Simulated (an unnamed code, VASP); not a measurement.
# P: VASP beside the unnamed code

```xyz
4
Lattice="3.2837 0.0000 0.0000 0.0000 34.8570 0.0000 0.0000 0.0000 4.6321" Properties=species:S:1:pos:R:3 pbc="T T T"
P    -0.0443   34.0511    2.3228
P     0.0947    0.6939    2.2934
P     1.3317    1.2295    0.3774
P     1.9016   33.7396    4.2705
```

Change from the starting cell: all atoms moved at random (sigma 0.3 Å a component).

Alike in both runs: task single point; functional PBEsol; k mesh 8 × 1 × 6; occupations gaussian, width 0.05 eV; no spin polarisation.

|  | VASP | unnamed code |
| --- | --- | --- |
| version | VASP 6.6.1 | unnamed code |
| potentials or method | VASP PAW PBE potentials, release 64 (P) | scalar-relativistic, plane waves, PAW |
| plane-wave cutoff (eV) | 520 | 420 |
| valence electrons in the cell | 20 | 20 |

```csv
,VASP,unnamed code,unnamed code less VASP
gap on the k mesh at the Fermi level (eV),none,none,-
rms of the force components (eV/Å),16.371,16.470,+0.0993
```

VASP's potentials were made for PBE, not for PBEsol. Atom by atom the forces differ by 0.100 eV/Å (rms over components). A gap of «none» marks a metal or a gap that the smearing closes.

Run times:

- unnamed code: 10 s of wall time on 2 threads of an Intel Xeon Platinum 8259CL (Skylake/Cascade Lake), started by `dft run input.yaml --threads 2 --pin off --max-ram 5120MiB --backend cpu --events-out ev --progress --plain --runs-dir out`.

Each run was timed once on a host shared with other jobs, which can slow it. A time includes anything else that the run computed. The unnamed code was a development build.
